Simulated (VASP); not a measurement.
## Pt: single point with PBE

The system is Pt.

```
CELL_PARAMETERS angstrom
0.00000 1.98375 1.98375
1.98375 0.00000 1.98375
1.98375 1.98375 0.00000
ATOMIC_POSITIONS crystal
Pt 0.00000 0.00000 0.00000
```

| Quantity | Value |
| --- | --- |
| Program | VASP 6.6.1 |
| Task | single point |
| Functional | PBE |
| Potentials or basis | VASP PAW PBE potentials, release 64 (Pt) |
| Cutoff | 500 eV |
| k mesh | 8 × 8 × 8 |
| Occupations | gaussian, width 0.1 eV |
| Spin | no spin polarisation |
| Dipole correction | no |
| Further INCAR settings | ALGO = Normal; EDIFF = 1e-06; NBANDS = 11 |

```json
{
  "Pressure": "-0.7 GPa",
  "Band gap on the k mesh": "zero (bands 5 and 6 overlap by 2.09 eV)"
}
```

Levels at points of the mesh, in eV from the Fermi level:
```tsv
k point	band 1	band 2	band 3	band 4	band 5	band 6	band 7	band 8	band 9	band 10
(0.00, 0.00, 0.00)	-9.76	-3.54	-3.54	-3.54	-1.51	-1.51	14.81	19.58	19.58	19.58
(0.50, 0.00, 0.00)	-6.91	-3.59	-3.59	-0.26	0.07	0.07	5.63	14.37	18.81	18.81
(0.50, 0.50, 0.00)	-6.65	-6.21	0.03	0.49	0.49	1.92	8.56	11.36	11.36	19.79
```

Wall time 3.8 s on 1 thread of Intel Xeon 8259CL, with other jobs on the host, peak memory 0.13 GiB.

Caveat: spin-orbit coupling is left out, which moves the levels of the heavy elements.
